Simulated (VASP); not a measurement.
# Pb (Fm-3m) in VASP: electric field gradients with PBE

Aim: the electric field gradients of Pb with PBE.

Everything below comes from runs of VASP 6.6.1. Logs are shortened: lines on timing, memory, paths and dates and some standing lists are left out, and cuts for length are marked.

### 1 The cell of the first run

It takes space group Fm-3m (No. 225, cubic). The conventional cell has a = 4.939 Å, b = 4.939 Å, c = 4.939 Å, α = 90.00°, β = 90.00°, γ = 90.00°. Pb (site symmetry m-3m) has 12 Pb at 3.49 Å within 4.6 Å.

### 2 Electric field gradients, PBE (30.12 Å³/atom)

INCAR reads:

```
SYSTEM = Pb
ALGO = Normal
EDIFF = 1E-8
ENCUT = 400
GGA = PE
GGA_COMPAT = .False.
ISIF = 2
ISMEAR = -1
LASPH = .True.
LCHARG = .False.
LEFG = .True.
LREAL = .False.
LWAVE = .False.
NBANDS = 13
NELM = 120
PREC = Accurate
SIGMA = 0.05
```

KPOINTS reads:

```
k-points
0
Gamma
  13 13 13
  0 0 0
```

POSCAR reads:

```
Pb
1.0
    0.0000000000      2.4694619209      2.4694619209
    2.4694619209      0.0000000000      2.4694619209
    2.4694619209      2.4694619209      0.0000000000
Pb
1
Direct
    0.0000000000      0.0000000000      0.0000000000
```

Potentials or basis: VASP PAW PBE potentials, release 64 (Pb_d).

Started as:

```sh
> cat potpaw_PBE.64/Pb_d/POTCAR > POTCAR
> mpirun -np 1 vasp_std > vasp.out
```

OUTCAR:

```text
SYSTEM = Pb
   EDIFF = 1E-8
   ENCUT = 400
   GGA = PE
   ISIF = 2
   ISMEAR = -1
   LASPH = .True.
   LREAL = .False.
   NELM = 120
   PREC = Accurate

 ion  position               nearest neighbor table
   1  0.000  0.000  0.000-

  LATTYP: Found a face centered cubic cell.
 ALAT       =     4.9389238418

  Lattice vectors:

 A1 = (   0.0000000000,   2.4694619209,   2.4694619209)
 A2 = (   2.4694619209,   0.0000000000,   2.4694619209)
 A3 = (   2.4694619209,   2.4694619209,   0.0000000000)

Analysis of symmetry for initial positions (statically):
=====================================================================
 Subroutine PRICEL returns:
 Original cell was already a primitive cell.

 Routine SETGRP: Setting up the symmetry group for a
 face centered cubic supercell.

 Subroutine GETGRP returns: Found 48 space group operations
 (whereof 48 operations were pure point group operations)
 out of a pool of 48 trial point group operations.

The static configuration has the point symmetry O_h .

Analysis of symmetry for dynamics (positions and initial velocities):
=====================================================================
 Subroutine PRICEL returns:
 Original cell was already a primitive cell.

 Routine SETGRP: Setting up the symmetry group for a
 face centered cubic supercell.

 Subroutine GETGRP returns: Found 48 space group operations
 (whereof 48 operations were pure point group operations)
 out of a pool of 48 trial point group operations.

The dynamic configuration has the point symmetry O_h .

 Subroutine INISYM returns: Found 48 space group operations
 (whereof 48 operations are pure point group operations),
 and found     1 'primitive' translations

----------------------------------------------------------------------------------------

                                     Primitive cell

  volume of cell :      30.1188

  direct lattice vectors                    reciprocal lattice vectors
     0.000000000  2.469461921  2.469461921    -0.202473258  0.202473258  0.202473258
     2.469461921  0.000000000  2.469461921     0.202473258 -0.202473258  0.202473258
     2.469461921  2.469461921  0.000000000     0.202473258  0.202473258 -0.202473258

  length of vectors
     3.492346540  3.492346540  3.492346540     0.350693970  0.350693970  0.350693970

  position of ions in fractional coordinates (direct lattice)
     0.000000000  0.000000000  0.000000000

  ion indices of the primitive-cell ions
   primitive index   ion index
                 1           1

----------------------------------------------------------------------------------------

 KPOINTS: k-points

Automatic generation of k-mesh.
 Grid dimensions read from file:
 generate k-points for:   13   13   13

 Generating k-lattice:

  Cartesian coordinates                     Fractional coordinates (reciprocal lattice)
    -0.015574866  0.015574866  0.015574866     0.076923077  0.000000000  0.000000000
     0.015574866 -0.015574866  0.015574866     0.000000000  0.076923077  0.000000000
     0.015574866  0.015574866 -0.015574866     0.000000000  0.000000000  0.076923077

  Length of vectors
     0.026976459  0.026976459  0.026976459

  Shift w.r.t. Gamma in fractional coordinates (k-lattice)
     0.000000000  0.000000000  0.000000000

 Subroutine IBZKPT returns following result:
 ===========================================

 Found     84 irreducible k-points:

 Following reciprocal coordinates:
            Coordinates               Weight
  0.000000  0.000000  0.000000      1.000000
  0.076923  0.000000  0.000000      8.000000
  0.153846  0.000000  0.000000      8.000000
  0.230769  0.000000  0.000000      8.000000
  0.307692  0.000000  0.000000      8.000000
  0.384615  0.000000  0.000000      8.000000
[... 16 lines left out ...]
  0.384615  0.153846  0.000000     24.000000
  0.461538  0.153846  0.000000     24.000000
 [... further k-points ...]
   k-points           NKPTS =     84   k-points in BZ     NKDIM =     84   number of bands    NBANDS=     13
   number of dos      NEDOS =    301   number of ions     NIONS =      1
   total plane-waves  NPLWV =  13824
   dimension x,y,z NGX =    24 NGY =   24 NGZ =   24
   dimension x,y,z NGXF=    48 NGYF=   48 NGZF=   48
   ions per type =               1
   NGX,Y,Z   is equivalent  to a cutoff of  11.42, 11.42, 11.42 a.u.
   NGXF,Y,Z  is equivalent  to a cutoff of  22.85, 22.85, 22.85 a.u.
 SYSTEM =  Pb
   PREC   = accura    normal or accurate (medium, high low for compatibility)
   ISTART =      0    job   : 0-new  1-cont  2-samecut
   ICHARG =      2    charge: 1-file 2-atom 10-const
   ISPIN  =      1    spin polarized calculation?
   LNONCOLLINEAR =      F non collinear calculations
   LSORBIT =      F    spin-orbit coupling
   LASPH  =      T    aspherical Exc in radial PAW
   ENCUT  =  400.0 eV  29.40 Ry    5.42 a.u.   5.70  5.70  5.70*2*pi/ulx,y,z
   NELM   =    120;   NELMIN=  2; NELMDL= -5     # of ELM steps
   EDIFF  = 0.1E-07   stopping-criterion for ELM
   LREAL  =      F    real-space projection
   EDIFFG = 0.1E-06   stopping-criterion for IOM
   NSW    =      0    number of steps for IOM
   IBRION =     -1    ionic relax: 0-MD 1-quasi-New 2-CG
   NFREE  =      0    steps in history (QN), initial steepest desc. (CG)
   ISIF   =      2    stress and relaxation
   ISYM   =      2    0-nonsym 1-usesym 2-fastsym
   POTIM  = 0.5000    time-step for ionic-motion
   TEBEG  =    0.0;   TEEND  =   0.0 temperature during run
   PSTRESS=    0.0 pullay stress
   NELECT =      14.0000    total number of electrons
   NUPDOWN=      -1.0000    fix difference up-down
   EMIN   =  10.00;   EMAX   =-10.00  energy-range for DOS
   EFERMI =   0.00;   METHOD = LEGACY
   ISMEAR =    -1;   SIGMA  =   0.05  broadening in eV -4-tet -1-fermi 0-gaus
   EFERMI_NEDOS =   21; number of points for ismear=-14 and -15
   IALGO  =     38    algorithm
   IMIX   =      4    mixing-type and parameters
     AMIX     =   0.40;   BMIX     =  1.00
     AMIX_MAG =   1.60;   BMIX_MAG =  1.00
  volume/ion in A,a.u.               =      30.12       203.25
  Fermi-wavevector in a.u.,A,eV,Ry     =   1.268154  2.396463 21.881072  1.608213
  Thomas-Fermi vector in A             =   2.401263
   LORBIT       =      0    0 simple, 1 ext, 2 COOP (PROOUT), +10 PAW based schemes
   GGA     = PE    functional components
   LHFCALC =     F    Hartree Fock is set to
   AEXX    =    0.0000 exact exchange contribution
   IVDW    =     0    specifies the selected vdW correction
   LEPSILON=     F    determine dielectric tensor
   LRPA    =     F    only Hartree local field effects (RPA)
 non-spin polarized calculation
  energy-cutoff  :      400.00
  volume of cell :       30.12
 maximum number of plane-waves:       560
   NGX = 11   NGY = 11   NGZ = 11

 number of electron      14.0000004 magnetization

 Free energy of the ion-electron system (eV)
  ---------------------------------------------------
  ext. energy  EPLUGINS =         0.00000000
  ---------------------------------------------------
  free energy    TOTEN  =        -3.54889541 eV

  energy without entropy =       -3.54393930  energy(sigma->0) =       -3.54641735

 E-fermi :   7.4416     XC(G=0): -10.2172

 val. band max:        7.4131105053   @ k =  -0.2308   0.1538   0.0000
 cond. band min:       7.4906109892   @ k =   0.3846   0.2308   0.0769
 fundamental gap:      0.0775004839
 Fermi energy:         7.4416396474

 k-point     1 :       0.0000    0.0000    0.0000
  band No.  band energies     occupation
      1      -9.7191      2.00000
      2      -9.7191      2.00000
      3      -9.7191      2.00000
      4      -9.5766      2.00000
      5      -9.5766      2.00000
      6      -4.4422      2.00000
      7      14.8299      0.00000
      8      14.8299      0.00000
      9      14.8299      0.00000
     10      17.1249      0.00000
     11      18.7854      0.00000
     12      19.8929      0.00000
     13      19.8929      0.00000

 k-point     2 :       0.0769    0.0000    0.0000
  band No.  band energies     occupation
      1      -9.7193      2.00000
      2      -9.7104      2.00000
      3      -9.7104      2.00000
      4      -9.5771      2.00000
      5      -9.5771      2.00000
      6      -4.3274      2.00000
      7      13.4729      0.00000
      8      14.6862      0.00000
      9      14.6862      0.00000
     10      16.8795      0.00000
     11      19.3644      0.00000
[... 339 lines left out ...]
 k-point    24 :       0.4615    0.1538    0.0000
  band No.  band energies     occupation
      1      -9.7536      2.00000
      2      -9.6840      2.00000
      3      -9.6454      2.00000
      4      -9.5178      2.00000
      5      -9.4366      2.00000
      6      -1.0572      2.00000
      7       4.4803      2.00000
      8      10.6251      0.00000
      9      11.7361      0.00000
     10      15.0576      0.00000
     11      19.6199      0.00000
     12      20.5396      0.00000
     13      21.1471      0.00000

 [... further k-points ...]

------------------------ aborting loop because EDIFF is reached ----------------------------------------

  FORCE on cell =-STRESS in cart. coord.  units (eV):
  Direction    XX          YY          ZZ          XY          YZ          ZX
  --------------------------------------------------------------------------------------
  -------------------------------------------------------------------------------------
  Total        0.5029873      0.5029873      0.5029873      0.0000000     -0.0000000      0.0000000
  in kB       26.7565793     26.7565793     26.7565793      0.0000000     -0.0000000      0.0000000
  external PRESSURE =      26.7565793 kB  Pullay stress =       0.0000000 kB

 VOLUME and BASIS-vectors are now :
 -----------------------------------------------------------------------------
  energy-cutoff  :      400.00
  volume of cell :       30.12
      direct lattice vectors                 reciprocal lattice vectors
     0.000000000  2.469461921  2.469461921    -0.202473258  0.202473258  0.202473258
     2.469461921  0.000000000  2.469461921     0.202473258 -0.202473258  0.202473258
     2.469461921  2.469461921  0.000000000     0.202473258  0.202473258 -0.202473258

 POSITION                                       TOTAL-FORCE (eV/Angst)
 -----------------------------------------------------------------------------------
      0.00000      0.00000      0.00000        -0.000000      0.000000      0.000000
 -----------------------------------------------------------------------------------
    total drift:                               -0.000000      0.000000     -0.000000

  FREE ENERGIE OF THE ION-ELECTRON SYSTEM (eV)
  ---------------------------------------------------
  free  energy   TOTEN  =        -3.5488954078 eV

  energy  without entropy=       -3.5439393002  energy(sigma->0) =       -3.54641735

 Electric field gradients (V/A^2)
---------------------------------------------------------------------
 ion       V_xx      V_yy      V_zz      V_xy      V_xz      V_yz
---------------------------------------------------------------------
   1      -0.000    -0.000     0.000    -0.001    -0.001    -0.001
---------------------------------------------------------------------

 Electric field gradients after diagonalization (V/A^2)
 (convention: |V_zz| > |V_xx| > |V_yy|)
----------------------------------------------------------------------
 ion       V_xx      V_yy      V_zz     asymmetry (V_yy - V_xx)/ V_zz
----------------------------------------------------------------------
   1       0.001     0.001    -0.002       0.000
----------------------------------------------------------------------

           NMR quadrupolar parameters

 Cq : quadrupolar parameter    Cq=e*Q*V_zz/h
 eta: asymmetry parameters     (V_yy - V_xx)/ V_zz
 Q  : nuclear electric quadrupole moment in mb (millibarn)
----------------------------------------------------------------------
 ion       Cq(MHz)       eta       Q (mb)
----------------------------------------------------------------------
   1      -0.000       0.000       1.000
----------------------------------------------------------------------
```

Wall time 12 s (1 thread of Intel Xeon 8481C, shared host); peak memory 0.15 GiB.

Results:

```yaml
Free_energy: -3.5489 eV
Pressure: 2.7 GPa
Band_gap_on_the_k_mesh: zero (bands 7 and 8 overlap by 9.15 eV)
Largest_electric_field_gradient_by_atom: under 0.05 V/Å² on every atom
```

Levels at points of the mesh, in eV from the Fermi level:
| k point | band 4 | band 5 | band 6 | band 7 | band 8 | band 9 | band 10 | band 11 |
| --- | --- | --- | --- | --- | --- | --- | --- | --- |
| (0.00, 0.00, 0.00) | -17.02 | -17.02 | -11.88 | 7.39 | 7.39 | 7.39 | 9.68 | 11.34 |

Caveat: spin-orbit coupling is left out, which moves the levels of the heavy elements.

The gap in the log of VASP goes by the Fermi energy; the results here count the filled bands.